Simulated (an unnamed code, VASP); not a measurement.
## Two plane-wave programs on BaPbO3

```
Ba Pb O
1.0
    -3.00350    4.23800    3.03150
     3.00350   -4.23800    3.03150
     3.00350    4.23800   -3.03150
Ba Pb O
2 2 6
Direct
  0.24670 0.99670 0.25000
  0.75330 0.00330 0.75000
  0.50000 0.50000 0.00000
  0.00000 0.50000 0.50000
  0.21870 0.50000 0.21870
  0.78130 0.00000 0.28130
  0.78130 0.50000 0.78130
  0.21870 0.00000 0.71870
  0.69530 0.44530 0.25000
  0.30470 0.55470 0.75000
```

Alike in both runs: task electric field gradients; functional PBEsol; k mesh 3 × 3 × 3; occupations fermi-dirac, width 0.02 eV; no spin polarisation.

```csv
,VASP,unnamed code
version,VASP 6.6.1,unnamed code
potentials or method,"VASP PAW PBE potentials, release 64 (Ba_sv, Pb_d, O)","plane-wave PAW, scalar-relativistic"
plane-wave cutoff (eV),520,420
valence electrons in the cell,84,84
```

The unnamed code gave:

| Quantity | Value |
| --- | --- |
| pressure (GPa) | 1.9 |
| traceless stress, the component that is largest in VASP (GPa) | -0.18 |
| rms of the force components (eV/Å) | 0.079 |
| size of Vzz on the site where it differs most (V/Å²) | 37.3 |

Problem. Estimate VASP's values.

Solution. Pressure (GPa): 2.8; traceless stress, the component that is largest in VASP (GPa): -0.26; rms of the force components (eV/Å): 0.058; size of Vzz on the site where it differs most (V/Å²): 39.3.

VASP's potentials were made for PBE, not for PBEsol, and the unnamed code warns of the same on its side. Atom by atom the forces differ by 0.020 eV/Å (rms over components).

The k mesh is coarse, so the values compare programs but aren't converged. Neither program's run includes spin-orbit coupling.

How long it took:

- unnamed code: 2.4 s of wall time on 2 threads of an Intel Xeon 6975P-C (Granite Rapids), started by `dft run input.yaml --threads 2 --pin off --max-ram 5120MiB --backend cpu --events-out ev --progress --plain --runs-dir out`.

Each run was timed once on a host shared with other jobs, which can slow it. A run may also have computed things that aren't shown. The unnamed code was a development build.
